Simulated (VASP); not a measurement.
# Sn5H2 in VASP: notebook, part 2 of 2

VASP 6.6.1. Earlier steps stand in the parts before.

### Step 3. Single point, PBEsol

Input file INCAR:

```
SYSTEM = Sn5H2
  PREC = Accurate
  ENCUT = 520
  EDIFF = 1E-6
  ISMEAR = 0
  SIGMA = 0.05
  LREAL = .False.
  LASPH = .True.
  NELM = 100
  ALGO = Normal
  ISIF = 2
  LWAVE = .False.
  LCHARG = .True.
  LDIPOL = .True.
  IDIPOL = 3
  DIPOL = 0.5 0.5 0.347
  GGA = PS
  LELF = .True.
  LVHAR = .True.
  LVACPOTAV = .True.
  NBANDS = 85
```

Input file KPOINTS:

```
regular mesh
0
Gamma
  3 6 1
  0 0 0
```

Input file POSCAR:

```
Sn5H2
1.0
    9.2511606991      0.0000000000      0.0000000000
    0.0000000000      4.6255803495      0.0000000000
    0.0000000000      0.0000000000     20.4076949379
Sn H
10 4
Direct
    0.5000000000      0.0000000000      0.2457963278
    0.0000000000      0.0000000000      0.2457963278
    0.7500000000      0.0000000000      0.3259322579
    0.2500000000      0.0000000000      0.3259322579
    0.7396019060      0.5000000000      0.4111805659
    0.2608209415      0.5000000000      0.4057946301
    0.0046862018      0.5000000000      0.4908415808
    0.4903219694      0.5000000000      0.4997747667
    0.1541667976      0.0000000000      0.5387483101
    0.4468777815      0.0000000000      0.5880924425
    0.5092148627      0.3035343313      0.1962100729
    0.5092148627     -0.3035343313      0.1962100729
   -0.0092148627     -0.3035343313      0.1962100729
   -0.0092148627      0.3035343313      0.1962100729
```

Potentials or basis: VASP PAW PBE potentials, release 64 (Sn_d, H).

On the command line:

```sh
$ cat potpaw_PBE.64/Sn_d/POTCAR potpaw_PBE.64/H/POTCAR > POTCAR
$ mpirun -np 1 vasp_std > vasp.out
```

OUTCAR:

```text
SYSTEM = Sn5H2
   PREC = Accurate
   ENCUT = 520
   EDIFF = 1E-6
   ISMEAR = 0
   LREAL = .False.
   LASPH = .True.
   NELM = 100
   ISIF = 2
   GGA = PS

 ion  position               nearest neighbor table
   1  0.500  0.000  0.246-  11 1.73  12 1.73   3 2.83   4 2.83
   2  0.000  0.000  0.246-  13 1.73  14 1.73   3 2.83   4 2.83
   3  0.750  0.000  0.326-   1 2.83   2 2.83   5 2.90   5 2.90
   4  0.250  0.000  0.326-   6 2.83   6 2.83   1 2.83   2 2.83
   5  0.740  0.500  0.411-   3 2.90   3 2.90   8 2.93   7 2.94
   6  0.261  0.500  0.406-   4 2.83   4 2.83   8 2.86   7 2.94   9 3.70   9 3.70
   7  0.005  0.500  0.491-   9 2.87   9 2.87   6 2.94   5 2.94
   8  0.490  0.500  0.500-   6 2.86   5 2.93  10 2.96  10 2.96
   9  0.154  0.000  0.539-   7 2.87   7 2.87  10 2.89   6 3.70   6 3.70
  10  0.447  0.000  0.588-   9 2.89   8 2.96   8 2.96
  11  0.509  0.304  0.196-   1 1.73
  12  0.509  0.696  0.196-   1 1.73
  13  0.991  0.696  0.196-   2 1.73
  14  0.991  0.304  0.196-   2 1.73

  LATTYP: Found a simple orthorhombic cell.
 ALAT       =     4.6255803495
 B/A-ratio  =     2.0000000000
 C/A-ratio  =     4.4119209690

  Lattice vectors:

 A1 = (   0.0000000000,  -4.6255803495,   0.0000000000)
 A2 = (   9.2511606991,   0.0000000000,   0.0000000000)
 A3 = (   0.0000000000,   0.0000000000,  20.4076949379)

Analysis of symmetry for initial positions (statically):
=====================================================================
 Subroutine PRICEL returns:
 Original cell was already a primitive cell.

 Routine SETGRP: Setting up the symmetry group for a
 simple orthorhombic supercell.

 Subroutine GETGRP returns: Found  2 space group operations
 (whereof  2 operations were pure point group operations)
 out of a pool of  8 trial point group operations.

The static configuration has the point symmetry C_1h.

Analysis of symmetry for dynamics (positions and initial velocities):
=====================================================================
 Subroutine PRICEL returns:
 Original cell was already a primitive cell.

 Routine SETGRP: Setting up the symmetry group for a
 simple orthorhombic supercell.

 Subroutine GETGRP returns: Found  2 space group operations
 (whereof  2 operations were pure point group operations)
 out of a pool of  8 trial point group operations.

The dynamic configuration has the point symmetry C_1h.

 Subroutine INISYM returns: Found  2 space group operations
 (whereof  2 operations are pure point group operations),
 and found     1 'primitive' translations

----------------------------------------------------------------------------------------

                                     Primitive cell

  volume of cell :     873.2858

  direct lattice vectors                    reciprocal lattice vectors
     9.251160699  0.000000000  0.000000000     0.108094544  0.000000000  0.000000000
     0.000000000  4.625580349  0.000000000     0.000000000  0.216189089  0.000000000
     0.000000000  0.000000000 20.407694938     0.000000000  0.000000000  0.049001124

  length of vectors
     9.251160699  4.625580349 20.407694938     0.108094544  0.216189089  0.049001124

  position of ions in fractional coordinates (direct lattice)
     0.500000000  0.000000000  0.245796328
     0.000000000  0.000000000  0.245796328
[... 75 lines left out ...]
   PREC   = accura    normal or accurate (medium, high low for compatibility)
   ISTART =      0    job   : 0-new  1-cont  2-samecut
   ICHARG =      2    charge: 1-file 2-atom 10-const
   ISPIN  =      1    spin polarized calculation?
   LNONCOLLINEAR =      F non collinear calculations
   LSORBIT =      F    spin-orbit coupling
   LASPH  =      T    aspherical Exc in radial PAW
   ENCUT  =  520.0 eV  38.22 Ry    6.18 a.u.  17.20  8.60 37.94*2*pi/ulx,y,z
   NELM   =    100;   NELMIN=  2; NELMDL= -5     # of ELM steps
   EDIFF  = 0.1E-05   stopping-criterion for ELM
   LREAL  =      F    real-space projection
   EDIFFG = 0.1E-04   stopping-criterion for IOM
   NSW    =      0    number of steps for IOM
   IBRION =     -1    ionic relax: 0-MD 1-quasi-New 2-CG
   NFREE  =      0    steps in history (QN), initial steepest desc. (CG)
   ISIF   =      2    stress and relaxation
   ISYM   =      2    0-nonsym 1-usesym 2-fastsym
   POTIM  = 0.5000    time-step for ionic-motion
   TEBEG  =    0.0;   TEEND  =   0.0 temperature during run
   PSTRESS=    0.0 pullay stress
   NELECT =     144.0000    total number of electrons
   NUPDOWN=      -1.0000    fix difference up-down
   EMIN   =  10.00;   EMAX   =-10.00  energy-range for DOS
   EFERMI =   0.00;   METHOD = LEGACY
   ISMEAR =     0;   SIGMA  =   0.05  broadening in eV -4-tet -1-fermi 0-gaus
   EFERMI_NEDOS =   21; number of points for ismear=-14 and -15
   IALGO  =     38    algorithm
   IMIX   =      4    mixing-type and parameters
     AMIX     =   0.40;   BMIX     =  1.00
     AMIX_MAG =   1.60;   BMIX_MAG =  1.00
  volume/ion in A,a.u.               =      62.38       420.94
  Fermi-wavevector in a.u.,A,eV,Ry     =   0.897725  1.696455 10.965084  0.805911
  Thomas-Fermi vector in A             =   2.020346
   LORBIT       =      0    0 simple, 1 ext, 2 COOP (PROOUT), +10 PAW based schemes
   GGA     = PS    functional components
   LHFCALC =     F    Hartree Fock is set to
   AEXX    =    0.0000 exact exchange contribution
   IVDW    =     0    specifies the selected vdW correction
   LEPSILON=     F    determine dielectric tensor
   LRPA    =     F    only Hartree local field effects (RPA)
 non-spin polarized calculation
 Gauss-broadening in eV      SIGMA  =   0.05
  energy-cutoff  :      520.00
  volume of cell :      873.29
 maximum number of plane-waves:     23549
 NGX is ok and might be reduce to    70

 number of electron     143.9999994 magnetization

 dipolmoment           0.000000      0.000000     -0.066868 electrons x Angstroem

 Free energy of the ion-electron system (eV)
  ---------------------------------------------------
  ext. energy  EPLUGINS =         0.00000000
  ---------------------------------------------------
  free energy    TOTEN  =       -51.91200289 eV

  energy without entropy =      -51.91200103  energy(sigma->0) =      -51.91200196

 E-fermi :  -0.4463     XC(G=0):  -4.4240

 val. band max:       -0.5888809870   @ k =   0.3333   0.0000   0.0000
 cond. band min:      -0.3013695569   @ k =   0.3333   0.0000   0.0000
 fundamental gap:      0.2875114301
 Fermi energy:        -0.4462590834

 k-point     1 :       0.0000    0.0000    0.0000
  band No.  band energies     occupation
      1     -22.2070      2.00000
      2     -22.1585      2.00000
      3     -22.1160      2.00000
      4     -22.0850      2.00000
      5     -22.0520      2.00000
      6     -21.8913      2.00000
[... 685 lines left out ...]
     83       2.9481      0.00000
     84       3.3050      0.00000
 [bands above 84 left out]

------------------------ aborting loop because EDIFF is reached ----------------------------------------

  FORCE on cell =-STRESS in cart. coord.  units (eV):
  Direction    XX          YY          ZZ          XY          YZ          ZX
  --------------------------------------------------------------------------------------
  -------------------------------------------------------------------------------------
  Total       -3.8579838     -1.5021297     -3.8368186      0.0000000      0.0000000      0.0384192
  in kB       -7.0780654     -2.7558883     -7.0392347      0.0000000      0.0000000      0.0704859
  external PRESSURE =      -5.6243961 kB  Pullay stress =       0.0000000 kB

 VOLUME and BASIS-vectors are now :
 -----------------------------------------------------------------------------
  energy-cutoff  :      520.00
  volume of cell :      873.29
      direct lattice vectors                 reciprocal lattice vectors
     9.251160699  0.000000000  0.000000000     0.108094544  0.000000000  0.000000000
     0.000000000  4.625580349  0.000000000     0.000000000  0.216189089  0.000000000
     0.000000000  0.000000000 20.407694938     0.000000000  0.000000000  0.049001124

 POSITION                                       TOTAL-FORCE (eV/Angst)
 -----------------------------------------------------------------------------------
      4.62558      0.00000      5.01614         0.019934      0.000000      0.156451
      0.00000      0.00000      5.01614        -0.064675      0.000000      0.173935
      6.93837      0.00000      6.65153         0.023642      0.000000      0.410182
      2.31279      0.00000      6.65153        -0.012420      0.000000     -0.205478
      6.84218      2.31279      8.39125         0.019499      0.000000      0.025146
      2.41290      2.31279      8.28133         0.008626      0.000000      0.021597
      0.04335      2.31279     10.01695         0.001780      0.000000     -0.015891
      4.53605      2.31279     10.19925        -0.021457      0.000000      0.011113
      1.42622      0.00000     10.99461        -0.009695      0.000000     -0.327327
      4.13414      0.00000     12.00161         0.015227      0.000000     -0.302885
      4.71083      1.40402      4.00420        -0.028436     -0.040973      0.008308
      4.71083      3.22156      4.00420        -0.028436      0.040973      0.008308
      9.16591      3.22156      4.00420         0.038206      0.029613      0.018270
      9.16591      1.40402      4.00420         0.038206     -0.029613      0.018270
 -----------------------------------------------------------------------------------
    total drift:                               -0.000122      0.000000     -0.000005

  FREE ENERGIE OF THE ION-ELECTRON SYSTEM (eV)
  ---------------------------------------------------
  free  energy   TOTEN  =       -51.9120028866 eV

  energy  without entropy=      -51.9120010328  energy(sigma->0) =      -51.91200196

 vacuum level on the upper side and lower side of the slab         3.711         3.996
```

It took 14 min on 1 thread of Intel Xeon 6975P-C (Granite Rapids), shared host; peak memory 0.98 GiB.

Results:

* Free energy: -51.9120 eV
* Largest force: 0.411 eV/Å
* Band gap on the k mesh: 0.29 eV

Forces in eV/Å, atoms in the order of the input:
```
Sn   0.020  0.000  0.156
Sn  -0.065  0.000  0.174
Sn   0.024  0.000  0.410
Sn  -0.012  0.000 -0.205
Sn   0.019  0.000  0.025
Sn   0.009  0.000  0.022
Sn   0.002  0.000 -0.016
Sn  -0.021  0.000  0.011
Sn  -0.010  0.000 -0.327
Sn   0.015  0.000 -0.303
H   -0.028 -0.041  0.008
H   -0.028  0.041  0.008
H    0.038  0.030  0.018
H    0.038 -0.030  0.018
```

Caveat: the PAW data sets were made with another functional, which shifts forces and pressure a little; spin-orbit coupling is left out, which moves the levels of the heavy elements.

### Step 4. Single point, PBEsol

Input file INCAR:

```
SYSTEM = Sn5H2
PREC = Accurate
ENCUT = 520
EDIFF = 1E-7
ISMEAR = 0
SIGMA = 0.05
LREAL = .FALSE.
LASPH = .TRUE.
NELM = 100
ALGO = Normal
ISIF = 2
LWAVE = .FALSE.
LCHARG = .FALSE.
LDIPOL = .TRUE.
IDIPOL = 3
DIPOL = 0.5 0.5 0.351
GGA = PS
NBANDS = 85
```

Input file KPOINTS:

```
regular mesh
0
G
  3 6 1
  0 0 0
```

Input file POSCAR:

```
Sn5H2
1.0
    9.2511606991      0.0000000000      0.0000000000
    0.0000000000      4.6255803495      0.0000000000
    0.0000000000      0.0000000000     20.4076949379
Sn H
10 4
Direct
    0.5000000000      0.0000000000      0.2457963278
    0.0000000000      0.0000000000      0.2457963278
    0.7500000000      0.0000000000      0.3259322579
    0.2500000000      0.0000000000      0.3259322579
    0.7482199485      0.5000000000      0.4172101467
    0.2446863075      0.5000000000      0.4067650124
    0.0149746227      0.5000000000      0.5044550225
    0.4813667213      0.5000000000      0.4951870139
    0.1511640648      0.0000000000      0.5758911625
    0.4644636902      0.0000000000      0.5880924425
    0.5092148627      0.3035343313      0.1962100729
    0.5092148627     -0.3035343313      0.1962100729
   -0.0092148627     -0.3035343313      0.1962100729
   -0.0092148627      0.3035343313      0.1962100729
```

On the command line:

```sh
$ cat potpaw_PBE.64/Sn_d/POTCAR potpaw_PBE.64/H/POTCAR > POTCAR
$ mpirun -np 1 vasp_std > vasp.out
```

Wall time 16 min (1 thread of Intel Xeon 6975P-C (Granite Rapids), shared host); peak memory 0.97 GiB.

The run converged. Its results:

| Quantity | Value |
| --- | --- |
| Free energy | -51.3230 eV |
| Largest force | 1.107 eV/Å |
| Band gap on the k mesh | zero (bands 72 and 73 overlap by 0.01 eV) |

Forces on the atoms (eV/Å):
```
Sn  -0.022  0.000  0.185
Sn  -0.015  0.000  0.147
Sn   0.164  0.000  0.688
Sn  -0.143  0.000 -0.025
Sn   0.006  0.000  0.003
Sn   0.003  0.000 -0.003
Sn   0.004  0.000  0.005
Sn  -0.001  0.000 -0.009
Sn  -0.008  0.000 -1.107
Sn   0.001  0.000  0.070
H   -0.016 -0.018  0.014
H   -0.016  0.018  0.014
H    0.021  0.023  0.009
H    0.021 -0.023  0.009
```

Levels at points of the mesh, in eV from the Fermi level:
| k point | band 69 | band 70 | band 71 | band 72 | band 73 | band 74 | band 75 | band 76 |
| --- | --- | --- | --- | --- | --- | --- | --- | --- |
| (0.00, 0.00, 0.00) | -0.44 | -0.40 | -0.17 | -0.09 | 0.11 | 0.59 | 1.26 | 1.43 |
| (0.00, 0.50, 0.00) | -1.25 | -0.73 | -0.62 | -0.40 | -0.01 | 0.22 | 1.46 | 1.61 |

Caveat: the PAW data sets were made with another functional, which shifts forces and pressure a little; spin-orbit coupling is left out, which moves the levels of the heavy elements.

### Step 5. Summary

```csv
cell,gap on the mesh (eV),largest force (eV/Å)
"as given, atomic positions A",0.42,0.40
"as given, atomic positions B",0.29,0.41
"as given, atomic positions C",none,1.11
```

Alike in all rows: task single point; level PBEsol; potentials or basis VASP PAW PBE potentials, release 64 (Sn_d, H); no spin polarisation; k mesh 3 × 6 × 1; cutoff (eV) 520; smearing gaussian 0.05 eV.

Caveats: the PAW data sets were made with another functional, which shifts forces and pressure a little; spin-orbit coupling is left out, which moves the levels of the heavy elements.

Total energies depend on the potentials used, so only differences within one code and one set of settings carry meaning.
